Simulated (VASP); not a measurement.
# PtS2 in VASP: notebook

PtS2 is run at these levels: PBE, PBEsol, LDA; tasks: relaxation of cell and atoms.

All numbers are computed with VASP 6.6.1; they aren't measurements. Logs are shortened: lines on timing, memory, paths and dates and some standing lists are left out, and cuts for length are marked.

### 1 The cell of the first run

The cell holds a slab with vacuum, 3 atoms: a = 3.621 Å, b = 3.621 Å, c = 18.000 Å, α = 90.00°, β = 90.00°, γ = 120.00°.

### 2 Relaxation of cell and atoms, PBE

The input, INCAR:

```
ALGO     = Normal         # electronic algorithm
DIPOL    = 0.5 0.5 0.500
EDIFF    = 1E-7           # SCF threshold, eV
EDIFFG   = -0.005         # ionic threshold
ENCUT    = 500            # plane-wave cutoff, eV
GGA      = PE             # functional
GGA_COMPAT= False        
IBRION   = 2              # ionic algorithm
IDIPOL   = 3            
ISIF     = 3              # what is computed and relaxed
ISMEAR   = -1             # smearing method
LASPH    = True           # aspherical terms in the spheres
LATTICE_CONSTRAINTS= .TRUE. .TRUE. .FALSE.
LCHARG   = False          # write CHGCAR
LDIPOL   = True         
LREAL    = False          # projectors in reciprocal space
LWAVE    = False          # write WAVECAR
NELM     = 120            # most SCF steps
NELMDL   = -8           
NELMIN   = 4            
NSW      = 80             # ionic steps
PREC     = Accurate       # precision mode
SIGMA    = 0.02           # smearing width, eV
```

The input, KPOINTS:

```
k-points
0
Gamma
  12 12 1
```

The input, POSCAR:

```
PtS2
1.0
    3.6207302000      0.0000000000      0.0000000000
   -1.8103651000      3.1356443334      0.0000000000
    0.0000000000      0.0000000000     18.0000000000
Pt S
1 2
Direct
    0.0000000000      0.0000000000      0.5000000000
    0.3333333333      0.6666666667      0.5817355761
    0.6666666667      0.3333333333      0.4182644239
```

Potentials or basis: VASP PAW PBE potentials, release 64 (Pt, S).

Command:

```sh
$ cat potpaw_PBE.64/Pt/POTCAR potpaw_PBE.64/S/POTCAR > POTCAR
$ mpirun -np 1 vasp_std > vasp.out
```

OUTCAR:

```text
EDIFF = 1E-7
   EDIFFG = -0.005
   ENCUT = 500
   GGA = PE
   IBRION = 2
   ISIF = 3
   ISMEAR = -1
   LASPH = True
   LREAL = False
   NELM = 120
   NELMDL = -8
   NELMIN = 4
   NSW = 80
   PREC = Accurate

 ion  position               nearest neighbor table
   1  0.000  0.000  0.500-   2 2.56   3 2.56   2 2.56   3 2.56   3 2.56   2 2.56
   2  0.333  0.667  0.582-   1 2.56   1 2.56   1 2.56
   3  0.667  0.333  0.418-   1 2.56   1 2.56   1 2.56

  LATTYP: Found a hexagonal cell.
 ALAT       =     3.6207302000
 C/A-ratio  =     4.9713729015

  Lattice vectors:

 A1 = (   3.6207302000,   0.0000000000,   0.0000000000)
 A2 = (  -1.8103651000,   3.1356443334,   0.0000000000)
 A3 = (   0.0000000000,   0.0000000000,  18.0000000000)

Analysis of symmetry for initial positions (statically):
=====================================================================
 Subroutine PRICEL returns:
 Original cell was already a primitive cell.

 Routine SETGRP: Setting up the symmetry group for a
 hexagonal supercell.

 Subroutine GETGRP returns: Found 12 space group operations
 (whereof 12 operations were pure point group operations)
 out of a pool of 24 trial point group operations.

The static configuration has the point symmetry D_3d.

Analysis of symmetry for dynamics (positions and initial velocities):
=====================================================================
 Subroutine PRICEL returns:
 Original cell was already a primitive cell.

 Routine SETGRP: Setting up the symmetry group for a
 hexagonal supercell.

 Subroutine GETGRP returns: Found 12 space group operations
 (whereof 12 operations were pure point group operations)
 out of a pool of 24 trial point group operations.

The dynamic configuration has the point symmetry D_3d.

 Subroutine INISYM returns: Found 12 space group operations
 (whereof 12 operations are pure point group operations),
 and found     1 'primitive' translations

----------------------------------------------------------------------------------------

                                     Primitive cell

  volume of cell :     204.3598

  direct lattice vectors                    reciprocal lattice vectors
     3.620730200  0.000000000  0.000000000     0.276187383  0.159456860  0.000000000
    -1.810365100  3.135644333  0.000000000     0.000000000  0.318913720  0.000000000
     0.000000000  0.000000000 18.000000000     0.000000000  0.000000000  0.055555556

  length of vectors
     3.620730200  3.620730200 18.000000000     0.318913720  0.318913720  0.055555556

  position of ions in fractional coordinates (direct lattice)
     0.000000000  0.000000000  0.500000000
     0.333333333  0.666666667  0.581735576
     0.666666667  0.333333333  0.418264424

  ion indices of the primitive-cell ions
   primitive index   ion index
                 1           1
                 2           2
                 3           3

----------------------------------------------------------------------------------------

 KPOINTS: k-points

Automatic generation of k-mesh.
 Grid dimensions read from file:
 generate k-points for:   12   12    1

 Generating k-lattice:

  Cartesian coordinates                     Fractional coordinates (reciprocal lattice)
     0.023015615  0.013288072  0.000000000     0.083333333 -0.000000000  0.000000000
     0.000000000  0.026576143  0.000000000     0.000000000  0.083333333  0.000000000
     0.000000000  0.000000000  0.055555556     0.000000000  0.000000000  1.000000000

  Length of vectors
     0.026576143  0.026576143  0.055555556

  Shift w.r.t. Gamma in fractional coordinates (k-lattice)
     0.000000000  0.000000000  0.000000000

 Subroutine IBZKPT returns following result:
 ===========================================

 Found     19 irreducible k-points:

 Following reciprocal coordinates:
            Coordinates               Weight
  0.000000  0.000000  0.000000      1.000000
  0.083333  0.000000  0.000000      6.000000
  0.166667  0.000000  0.000000      6.000000
  0.250000  0.000000  0.000000      6.000000
  0.333333  0.000000  0.000000      6.000000
  0.416667 -0.000000  0.000000      6.000000
[... 11 lines left out ...]
  0.333333  0.250000  0.000000     12.000000
  0.333333  0.333333  0.000000      2.000000
   k-points           NKPTS =     19   k-points in BZ     NKDIM =     19   number of bands    NBANDS=     15
   number of dos      NEDOS =    301   number of ions     NIONS =      3
   total plane-waves  NPLWV = 109760
   dimension x,y,z NGX =    28 NGY =   28 NGZ =  140
   dimension x,y,z NGXF=    56 NGYF=   56 NGZF=  280
   ions per type =               1   2
   NGX,Y,Z   is equivalent  to a cutoff of  12.86, 12.86, 12.93 a.u.
   NGXF,Y,Z  is equivalent  to a cutoff of  25.71, 25.71, 25.86 a.u.
 SYSTEM =  unknown system
   PREC   = accura    normal or accurate (medium, high low for compatibility)
   ISTART =      0    job   : 0-new  1-cont  2-samecut
   ICHARG =      2    charge: 1-file 2-atom 10-const
   ISPIN  =      1    spin polarized calculation?
   LNONCOLLINEAR =      F non collinear calculations
   LSORBIT =      F    spin-orbit coupling
   LASPH  =      T    aspherical Exc in radial PAW
   ENCUT  =  500.0 eV  36.75 Ry    6.06 a.u.   6.60  6.60 32.82*2*pi/ulx,y,z
   NELM   =    120;   NELMIN=  4; NELMDL= -8     # of ELM steps
   EDIFF  = 0.1E-06   stopping-criterion for ELM
   LREAL  =      F    real-space projection
   EDIFFG = -.5E-02   stopping-criterion for IOM
   NSW    =     80    number of steps for IOM
   IBRION =      2    ionic relax: 0-MD 1-quasi-New 2-CG
   NFREE  =      1    steps in history (QN), initial steepest desc. (CG)
   ISIF   =      3    stress and relaxation
   ISYM   =      2    0-nonsym 1-usesym 2-fastsym
   POTIM  = 0.5000    time-step for ionic-motion
   TEBEG  =    0.0;   TEEND  =   0.0 temperature during run
   PSTRESS=    0.0 pullay stress
   NELECT =      22.0000    total number of electrons
   NUPDOWN=      -1.0000    fix difference up-down
   EMIN   =  10.00;   EMAX   =-10.00  energy-range for DOS
   EFERMI =   0.00;   METHOD = LEGACY
   ISMEAR =    -1;   SIGMA  =   0.02  broadening in eV -4-tet -1-fermi 0-gaus
   EFERMI_NEDOS =   21; number of points for ismear=-14 and -15
   IALGO  =     38    algorithm
   IMIX   =      4    mixing-type and parameters
     AMIX     =   0.40;   BMIX     =  1.00
     AMIX_MAG =   1.60;   BMIX_MAG =  1.00
  volume/ion in A,a.u.               =      68.12       459.70
  Fermi-wavevector in a.u.,A,eV,Ry     =   0.778784  1.471689  8.252003  0.606505
  Thomas-Fermi vector in A             =   1.881753
   LORBIT       =      0    0 simple, 1 ext, 2 COOP (PROOUT), +10 PAW based schemes
   GGA     = PE    functional components
   LHFCALC =     F    Hartree Fock is set to
   AEXX    =    0.0000 exact exchange contribution
   IVDW    =     0    specifies the selected vdW correction
   LEPSILON=     F    determine dielectric tensor
   LRPA    =     F    only Hartree local field effects (RPA)
 conjugate gradient relaxation of ions
 non-spin polarized calculation
  energy-cutoff  :      500.00
  volume of cell :      204.36
 maximum number of plane-waves:      5261
 NGX is ok and might be reduce to    28
   NGX = 13   NGY = 13   NGZ = 65

--------------------------------------- Ionic step        1  -------------------------------------------

 number of electron      21.9999999 magnetization

 Free energy of the ion-electron system (eV)
  ---------------------------------------------------
  ext. energy  EPLUGINS =         0.00000000
  ---------------------------------------------------
  free energy    TOTEN  =       -14.68920732 eV

  energy without entropy =      -14.68920732  energy(sigma->0) =      -14.68920732

------------------------ aborting loop because EDIFF is reached ----------------------------------------

  FORCE on cell =-STRESS in cart. coord.  units (eV):
  Direction    XX          YY          ZZ          XY          YZ          ZX
  --------------------------------------------------------------------------------------
  -------------------------------------------------------------------------------------
  Total       -5.2890940     -5.2890940     -7.5154847      0.0000000      0.0000000     -0.0000000
  in kB      -41.4664064    -41.4664064    -58.9212715      0.0000000      0.0000000     -0.0000000
  external PRESSURE =     -47.2846948 kB  Pullay stress =       0.0000000 kB
[... 244 lines left out ...]
  energy  without entropy=      -15.4558657216  energy(sigma->0) =      -15.45586572

--------------------------------------- Ionic step        8  -------------------------------------------

 number of electron      21.9999997 magnetization

 dipolmoment           0.000000      0.000000     -0.000000 electrons x Angstroem

------------------------ aborting loop because EDIFF is reached ----------------------------------------

  FORCE on cell =-STRESS in cart. coord.  units (eV):
  Direction    XX          YY          ZZ          XY          YZ          ZX
  --------------------------------------------------------------------------------------
  -------------------------------------------------------------------------------------
  Total       -1.3016399     -1.3016399     -0.7623329      0.0000000      0.0000000      0.0000000
  in kB      -10.2968771    -10.2968771     -6.0305838      0.0000000      0.0000000      0.0000000
  external PRESSURE =      -8.8747793 kB  Pullay stress =       0.0000000 kB
[... 22 lines left out ...]
  energy  without entropy=      -15.4448528974  energy(sigma->0) =      -15.44485290

--------------------------------------- Ionic step        9  -------------------------------------------

 number of electron      21.9999996 magnetization

 dipolmoment           0.000000      0.000000      0.000000 electrons x Angstroem

 Free energy of the ion-electron system (eV)
  ---------------------------------------------------
  ext. energy  EPLUGINS =         0.00000000
  ---------------------------------------------------
  free energy    TOTEN  =       -15.45930079 eV

  energy without entropy =      -15.45930079  energy(sigma->0) =      -15.45930079

 E-fermi :  -2.5021     XC(G=0):  -3.5839

 val. band max:       -2.9743280952   @ k =   0.1667   0.1667   0.0000
 cond. band min:      -1.1933356478   @ k =   0.2500   0.0000   0.0000
 fundamental gap:      1.7809924474
 Fermi energy:        -2.5021249888

 k-point     1 :       0.0000    0.0000    0.0000
  band No.  band energies     occupation
      1     -16.9511      2.00000
      2     -14.7361      2.00000
      3      -8.4987      2.00000
      4      -8.4987      2.00000
      5      -8.1355      2.00000
      6      -5.8169      2.00000
      7      -5.8169      2.00000
      8      -3.7593      2.00000
      9      -3.6296      2.00000
     10      -3.2494      2.00000
     11      -3.2494      2.00000
     12       0.2320      0.00000
     13       0.2320      0.00000
     14       2.4222      0.00000
     15       2.8503      0.00000
[... 309 lines left out ...]
      1     -15.0633      2.00000
      2     -15.0633      2.00000
      3      -8.3070      2.00000
      4      -8.0750      2.00000
      5      -8.0750      2.00000
      6      -6.3950      2.00000
      7      -6.3950      2.00000
      8      -5.4235      2.00000
      9      -5.1979      2.00000
     10      -3.6912      2.00000
     11      -3.6912      2.00000
     12      -0.8153      0.00000
     13      -0.8153      0.00000
     14       3.9191      0.00000
     15       6.0425      0.00000

------------------------ aborting loop because EDIFF is reached ----------------------------------------

 vacuum level on the upper side and lower side of the slab       (xc-potential included)        -0.009        -0.009

  FORCE on cell =-STRESS in cart. coord.  units (eV):
  Direction    XX          YY          ZZ          XY          YZ          ZX
  --------------------------------------------------------------------------------------
  -------------------------------------------------------------------------------------
  Total       -0.0051833     -0.0051833     -0.0228126     -0.0000000     -0.0000000     -0.0000000
  in kB       -0.0417828     -0.0417828     -0.1838923     -0.0000000     -0.0000000     -0.0000000
  external PRESSURE =      -0.0891527 kB  Pullay stress =       0.0000000 kB

 VOLUME and BASIS-vectors are now :
 -----------------------------------------------------------------------------
  energy-cutoff  :      500.00
  volume of cell :      198.76
      direct lattice vectors                 reciprocal lattice vectors
     3.570746092  0.000000000  0.000000000     0.280053517  0.161688973  0.000000000
    -1.785373046  3.092356826  0.000000000    -0.000000000  0.323377946  0.000000000
     0.000000000  0.000000000 18.000000000     0.000000000  0.000000000  0.055555556
[... 9 lines left out ...]
  FREE ENERGIE OF THE ION-ELECTRON SYSTEM (eV)
  ---------------------------------------------------
  free  energy   TOTEN  =       -15.4593007915 eV

  energy  without entropy=      -15.4593007915  energy(sigma->0) =      -15.45930079

 reached required accuracy - stopping structural energy minimisation

 vacuum level on the upper side and lower side of the slab         3.360         3.360
```

It took 7.9 min on 1 thread of AMD EPYC 9R45 (Zen 5), shared host; peak memory 0.33 GiB.

Results:

* Free energy: -15.4593 eV
* Relaxed cell: a = 3.571 Å, b = 3.571 Å, c = 18.000 Å, α = 90.00°, β = 90.00°, γ = 120.00°
* Space group after relaxing (to 0.1 Å): P-3m1 (No. 164)
* Energy gained by relaxing: 256.7 meV/atom
* Ionic steps: 9
* Band gap on the k mesh: 1.78 eV (least direct gap 1.92 eV)

Forces on the atoms (eV/Å):
```
Pt   0.000  0.000  0.000
S    0.000  0.000  0.002
S    0.000  0.000 -0.002
```

The path:
| step | energy change (eV) | largest force (eV/Å) | pressure (GPa) | volume (Å³) |
| --- | --- | --- | --- | --- |
| 1 | 0.0000 | 2.5455 | -4.73 | 204.36 |
| 2 | -0.3279 | 0.5221 | 4.62 | 171.08 |
| 3 | -0.5548 | 0.9749 | -0.08 | 182.58 |
| 4 | -0.5548 | 0.9301 | 0.06 | 182.16 |
| 5 | -0.6695 | 0.5959 | 0.19 | 186.87 |
| 6 | -0.7663 | 0.1959 | 0.47 | 197.46 |
| 7 | -0.7667 | 0.1577 | 0.45 | 196.95 |
| 8 | -0.7556 | 0.2972 | -0.89 | 202.53 |
| 9 | -0.7701 | 0.0024 | -0.01 | 198.76 |

Final structure:
```xyz
3
Lattice="3.5707 0.0000 0.0000 -1.7854 3.0924 0.0000 0.0000 0.0000 18.0000" Properties=species:S:1:pos:R:3 pbc="T T T"
Pt    0.0000    0.0000    9.0000
S     0.0000    2.0616   10.2276
S     1.7854    1.0308    7.7724
```

Levels at points of the mesh, in eV from the valence-band top:
```csv
k point,band 7,band 8,band 9,band 10,band 11,band 12,band 13,band 14,band 15
"(0.00, 0.00, 0.00)",-2.84,-0.79,-0.66,-0.28,-0.28,3.21,3.21,5.40,5.82
"(0.50, 0.00, 0.00)",-2.17,-2.11,-2.01,-1.68,-1.37,2.81,2.99,5.54,6.80
```

Caveat: the relaxation moved the vacuum too, so the length across it says nothing of the material; spin-orbit coupling is left out, which moves the levels of the heavy elements.

[end of part 1 of 2]
